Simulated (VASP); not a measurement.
The system is Al3GaN4.

```
CELL_PARAMETERS angstrom
3.35223 -4.74076 0.00000
3.35223 4.74076 0.00000
0.00000 0.00000 3.35223
ATOMIC_POSITIONS crystal
Al 0.00000 0.00000 0.00000
Al 0.00000 0.50000 0.50000
Al 0.50000 0.00000 0.50000
Ga 0.50000 0.50000 0.00000
N 0.75000 0.25000 0.00000
N 0.25000 0.75000 0.00000
N 0.75000 0.75000 0.50000
N 0.25000 0.25000 0.50000
```

- Program: VASP 6.6.1
- Task: relaxation of cell and atoms
- Functional: PBE
- Potentials or basis: VASP PAW PBE potentials, release 64 (Al, Ga_d, N)
- Cutoff: 600 eV
- k mesh: 4 × 4 × 6
- Occupations: gaussian, width 0.1 eV
- Spin: no spin polarisation

At the start: pressure -40.5 GPa; volume 13.32 Å³/atom.

Where does the relaxation end?

Over 8 steps the energy falls by 856.7 meV/atom and the volume is 8.76 Å³/atom (-34.2 %); space group Cmmm (No. 65, to 0.1 Å) before and after.

Step by step:
```tsv
step	energy change (eV)	largest force (eV/Å)	pressure (GPa)	volume (Å³)
1	0.0000	0.5292	-40.53	106.55
2	-6.0852	0.7890	34.99	62.58
3	-6.8233	0.7197	0.13	70.11
4	-6.8193	0.7249	2.35	69.48
5	-6.8453	0.2006	2.55	69.38
6	-6.8480	0.0198	2.46	69.41
7	-6.8501	0.0049	-1.85	70.64
8	-6.8533	0.0110	-0.01	70.10
```

Final structure:
```cif
data_structure
_symmetry_space_group_name_H-M 'P 1'
_symmetry_Int_Tables_number 1
_cell_length_a 5.0495
_cell_length_b 5.0495
_cell_length_c 2.9158
_cell_angle_alpha 90.000
_cell_angle_beta 90.000
_cell_angle_gamma 109.460
_cell_volume 70.10
loop_
_atom_site_label
_atom_site_type_symbol
_atom_site_fract_x
_atom_site_fract_y
_atom_site_fract_z
_atom_site_occupancy
Al1 Al 0.00000 0.00000 0.00000 1
Al2 Al 0.00000 0.50000 0.50000 1
Al3 Al 0.50000 0.00000 0.50000 1
Ga1 Ga 0.50000 0.50000 0.00000 1
N1 N 0.75385 0.24615 0.00000 1
N2 N 0.24615 0.75385 0.00000 1
N3 N 0.75759 0.75759 0.50000 1
N4 N 0.24241 0.24241 0.50000 1
```

Caveat: the volume moved by over 15 % at a fixed basis, so the end points are rough.

Run time: the PBE cell relaxation behind this (8 atoms in its input) needed 4.2 min on one MPI rank of Intel Xeon 6975P-C (Granite Rapids). Launch command: `mpirun -np 1 vasp_std > vasp.out`. The host was shared with other jobs, which can slow a run.
